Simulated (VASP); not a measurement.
# BeTeSe4 (I-4) in VASP: notebook, part 2 of 2

VASP 6.6.1.

## Step 3: Single point, r2SCAN+rVV10

This run uses another cell than the first one, of 25.87 Å³/atom.

POSCAR

```
BeTeSe4
1.0
   -2.7629942064      2.7629942064      5.0829191094
    2.7629942064     -2.7629942064      5.0829191094
    2.7629942064      2.7629942064     -5.0829191094
Be Te Se
1 1 4
Direct
    0.0000000000      0.0000000000      0.0000000000
    0.7500000000      0.2500000000      0.5000000000
    0.1526585046      0.6566453648      1.0234687034
    0.6331766614      0.1291898012     -0.0234687034
    0.8708101988      0.8473414954      0.5039868602
    0.3433546352      0.3668233386      0.4960131398
```

INCAR.step1

```
SYSTEM = BeTeSe4
PREC = Accurate ; ENCUT = 660
ISMEAR = -1 ; SIGMA = 0.03
LREAL = .FALSE. ; LASPH = .TRUE.
NELM = 120 ; NBANDS = 25
GGA = PE ; ALGO = Normal
EDIFF = 1E-5 ; LWAVE = .TRUE.
LCHARG = .FALSE. ; GGA_COMPAT = .FALSE.
```

INCAR.step2

```
SYSTEM = BeTeSe4
PREC = Accurate ; ENCUT = 660
EDIFF = 1E-6 ; ISMEAR = -1
SIGMA = 0.03 ; LREAL = .FALSE.
LASPH = .TRUE. ; NELM = 120
ALGO = Normal ; ISIF = 2
LWAVE = .FALSE. ; LCHARG = .FALSE.
METAGGA = R2SCAN ; LMIXTAU = .TRUE.
LUSE_VDW = .TRUE. ; IVDW_NL = 2
BPARAM = 11.95 ; CPARAM = 0.0093
NBANDS = 25 ; ISTART = 1
GGA_COMPAT = .FALSE.
```

KPOINTS

```
Automatic mesh
0
G
  6 6 6
  0 0 0
```

Potentials or basis: VASP PAW PBE potentials, release 64 (Be, Te, Se).

Command:

```
cat potpaw_PBE.64/Be/POTCAR potpaw_PBE.64/Te/POTCAR potpaw_PBE.64/Se/POTCAR > POTCAR
cp INCAR.step1 INCAR
mpirun -np 1 vasp_std > vasp.out
cp INCAR.step2 INCAR
mpirun -np 1 vasp_std > vasp.out
```

OUTCAR:

```text
SYSTEM = BeTeSe4
   PREC = Accurate
   ENCUT = 660
   EDIFF = 1E-6
   ISMEAR = -1
   LREAL = .FALSE.
   LASPH = .TRUE.
   NELM = 120
   ISIF = 2
   METAGGA = R2SCAN
   IVDW_NL = 2
   BPARAM = 11.95
   ISTART = 1

 ion  position               nearest neighbor table
   1  0.000  0.000  0.000-   3 2.22   4 2.22   5 2.22   6 2.22
   2  0.750  0.250  0.500-   3 2.51   6 2.51   4 2.51   5 2.51
   3  0.153  0.657  0.023-   1 2.22   2 2.51
   4  0.633  0.129  0.977-   1 2.22   2 2.51
   5  0.871  0.847  0.504-   1 2.22   2 2.51
   6  0.343  0.367  0.496-   1 2.22   2 2.51

  LATTYP: Found a body centered tetragonal cell.
 ALAT       =     5.5259884128
 C/A-ratio  =     1.8396416097

  Lattice vectors:

 A1 = (  -2.7629942064,   2.7629942064,   5.0829191094)
 A2 = (   2.7629942064,  -2.7629942064,   5.0829191094)
 A3 = (   2.7629942064,   2.7629942064,  -5.0829191094)

Analysis of symmetry for initial positions (statically):
=====================================================================
 Subroutine PRICEL returns:
 Original cell was already a primitive cell.

 Routine SETGRP: Setting up the symmetry group for a
 body centered tetragonal supercell.
[... 174 lines left out ...]

  energy without entropy =      -86.57144196  energy(sigma->0) =      -86.57155701

 E-fermi :   2.7534     XC(G=0):  -9.3181

 val. band max:        2.6472980815   @ k =   0.5000   0.5000   0.0000
 cond. band min:       2.8228504319   @ k =   0.5000   0.5000   0.5000
 fundamental gap:      0.1755523504
 Fermi energy:         2.7533550595

 k-point     1 :       0.0000    0.0000    0.0000
  band No.  band energies     occupation
      1     -12.8554      2.00000
      2     -10.0795      2.00000
      3     -10.0795      2.00000
      4      -9.8450      2.00000
      5      -8.0614      2.00000
      6      -2.6901      2.00000
[... 661 lines left out ...]
     24      10.0371      0.00000
     25      10.4872      0.00000

 [... further k-points ...]
[... 5 lines left out ...]
  --------------------------------------------------------------------------------------
  -------------------------------------------------------------------------------------
  Total        0.1649765      0.1649765      0.1211939      0.0000041     -0.0000000      0.0000000
  in kB        1.7029405      1.7029405      1.2510028      0.0000420     -0.0000000      0.0000000
  external PRESSURE =       1.5522946 kB  Pullay stress =       0.0000000 kB

 VOLUME and BASIS-vectors are now :
 -----------------------------------------------------------------------------
  energy-cutoff  :      660.00
  volume of cell :      155.21
      direct lattice vectors                 reciprocal lattice vectors
    -2.762994206  2.762994206  5.082919109     0.000000000  0.180963101  0.098368671
     2.762994206 -2.762994206  5.082919109     0.180963101  0.000000000  0.098368671
     2.762994206  2.762994206 -5.082919109     0.180963101  0.180963101  0.000000000

 POSITION                                       TOTAL-FORCE (eV/Angst)
 -----------------------------------------------------------------------------------
      0.00000      0.00000      0.00000         0.000000     -0.000000      0.000000
      0.00000      2.76299      2.54146         0.000000      0.000000      0.000000
      1.45736     -1.32767      3.99434        -0.009192      0.018489     -0.004707
      1.30564      4.09066     -1.08858         0.009192     -0.018489     -0.004707
      1.32767      1.45736      6.17150        -0.018489     -0.009192      0.004707
      1.43533      1.30564      1.08858         0.018489      0.009192      0.004707
 -----------------------------------------------------------------------------------
    total drift:                               -0.000000     -0.000000     -0.000000

  FREE ENERGIE OF THE ION-ELECTRON SYSTEM (eV)
  ---------------------------------------------------
  free  energy   TOTEN  =       -86.5716720552 eV

  energy  without entropy=      -86.5714419604  energy(sigma->0) =      -86.57155701
```

OUTCAR.step1:

```text
SYSTEM = BeTeSe4
   PREC = Accurate
   ENCUT = 660
   ISMEAR = -1
   LREAL = .FALSE.
   LASPH = .TRUE.
[... 909 lines left out ...]
      1.30564      4.09066     -1.08858        -0.169406     -0.192170      0.232820
      1.32767      1.45736      6.17150        -0.192170      0.169406     -0.232820
      1.43533      1.30564      1.08858         0.192170     -0.169406     -0.232820
 -----------------------------------------------------------------------------------
    total drift:                               -0.000000     -0.000000     -0.000000

  FREE ENERGIE OF THE ION-ELECTRON SYSTEM (eV)
  ---------------------------------------------------
  free  energy   TOTEN  =       -20.9371488119 eV

  energy  without entropy=      -20.9361673153  energy(sigma->0) =      -20.93665806
```

OSZICAR.step1:

```text
N       E                     dE             d eps       ncg     rms          rms(c)
DAV:   1     0.178656310312E+03    0.17866E+03   -0.14424E+04  1800   0.129E+03
DAV:   2    -0.678332223369E+01   -0.18544E+03   -0.17431E+03  2372   0.189E+02
DAV:   3    -0.221480017513E+02   -0.15365E+02   -0.15125E+02  2373   0.611E+01
DAV:   4    -0.223938218065E+02   -0.24582E+00   -0.24537E+00  2206   0.916E+00
DAV:   5    -0.223978988035E+02   -0.40770E-02   -0.40754E-02  2446   0.122E+00    0.100E+01
DAV:   6    -0.210109556027E+02    0.13869E+01   -0.14225E+00  2101   0.745E+00    0.638E+00
DAV:   7    -0.209466120911E+02    0.64344E-01   -0.79880E-01  2424   0.373E+00    0.410E+00
DAV:   8    -0.209369994049E+02    0.96127E-02   -0.37982E-02  2083   0.108E+00    0.290E+00
DAV:   9    -0.209381458633E+02   -0.11465E-02   -0.17573E-02  2311   0.696E-01    0.313E-01
DAV:  10    -0.209371001841E+02    0.10457E-02   -0.15981E-03  2100   0.235E-01    0.145E-01
DAV:  11    -0.209371536490E+02   -0.53465E-04   -0.66465E-04  2376   0.124E-01    0.105E-01
DAV:  12    -0.209371488119E+02    0.48371E-05   -0.51492E-05  2139   0.373E-02
   1 F= -.20937149E+02 E0= -.20936658E+02  d E =-.981497E-03
```

Wall time 23 min (1 thread of Oxide Virtual Turin-like, shared host); peak memory 1.1 GiB.

What came out:

| Property | Result |
| --- | --- |
| Free energy | -86.5717 eV |
| Pressure | 0.2 GPa |
| Largest force | 0.021 eV/Å |
| Band gap on the k mesh | 0.18 eV (least direct gap 0.74 eV) |

Forces in eV/Å, atoms in the order of the input:
```
Be   0.000  0.000  0.000
Te   0.000  0.000  0.000
Se  -0.009  0.018 -0.005
Se   0.009 -0.018 -0.005
Se  -0.018 -0.009  0.005
Se   0.018  0.009  0.005
```

Levels at points of the mesh, in eV from the valence-band top:
| k point | band 12 | band 13 | band 14 | band 15 | band 16 | band 17 | band 18 | band 19 | band 20 | band 21 |
| --- | --- | --- | --- | --- | --- | --- | --- | --- | --- | --- |
| (0.00, 0.00, 0.00) | -1.91 | -1.91 | -0.17 | -0.07 | -0.07 | 0.87 | 1.77 | 3.08 | 3.08 | 4.85 |
| (0.50, 0.00, 0.00) | -2.14 | -1.32 | -1.09 | -0.86 | -0.43 | 1.32 | 2.56 | 2.94 | 3.55 | 6.21 |
| (0.50, 0.50, 0.00) | -1.60 | -0.93 | -0.70 | -0.45 | 0.00 | 0.76 | 2.63 | 2.78 | 3.05 | 5.61 |
| (0.50, 0.50, 0.50) | -1.98 | -1.98 | -1.54 | -0.56 | -0.56 | 0.18 | 2.02 | 2.02 | 2.73 | 5.31 |

Caveat: the PAW data sets were made with another functional, which shifts forces and pressure a little; spin-orbit coupling is left out, which moves the levels of the heavy elements.

The gap in the log of VASP goes by the Fermi energy; the results here count the filled bands.